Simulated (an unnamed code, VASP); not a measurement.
**Two plane-wave programs on SiS2**

```xyz
6
Lattice="-2.8747 4.9105 2.7744 2.8747 -4.9105 2.7744 2.8747 4.9105 -2.7744" Properties=species:S:1:pos:R:3 pbc="T T T"
Si    0.0000    0.0000    4.1615
Si    0.0000    0.0000    1.3872
S     1.7152    3.7770    2.7744
S     1.1595    1.1335    0.0000
S     1.7152    6.0439    0.0000
S     1.1595   -1.1335    2.7744
```

Alike in both runs: functional r2SCAN; k mesh 8 × 8 × 8; occupations fermi-dirac, width 0.01 eV; no spin polarisation.

The unnamed code relaxed the structure, and its values are those at the end. VASP's run is a single point on that final structure, the one shown.

|  | VASP | unnamed code |
| --- | --- | --- |
| version | VASP 6.6.1 | unnamed code |
| potentials or method | VASP PAW PBE potentials, release 64 (Si, S) | plane-wave PAW, scalar-relativistic |
| plane-wave cutoff (eV) | 550 | 500 |
| valence electrons in the cell | 32 | 32 |

|  | VASP | unnamed code | unnamed code less VASP |
| --- | --- | --- | --- |
| gap on the k mesh at the Fermi level (eV) | 3.30 | 3.29 | -0.013 |
| pressure (GPa) | -0.1 | 0.1 | +0.20 |
| rms of the force components (eV/Å) | 0.022 | 0.002 | -0.0197 |

VASP's potentials were made for PBE, not for r2SCAN. The functional is the same, so the differences come from potentials, cutoffs and numerics. The unnamed code's warnings: stress scf threshold loose.

Time and hardware:

|  | unnamed code | VASP |
| --- | --- | --- |
| wall time | 106 s | not given |
| run on | 1 thread | 1 core |
| processor | Arm Neoverse V2 | AMD EPYC 9R45 (Zen 5) |
| launch command | `dft run input.yaml --threads 1 --pin off --max-ram 3072MiB --backend cpu --events-out ev --progress --plain --runs-dir out` | `mpirun -np 1 vasp_std > vasp.out` |

Each time is that of a single run on a host shared with other jobs, which can slow it. The unnamed code's time covers its whole relaxation, of 2 steps. The unnamed code was a development build. These times show the scale of the cost.
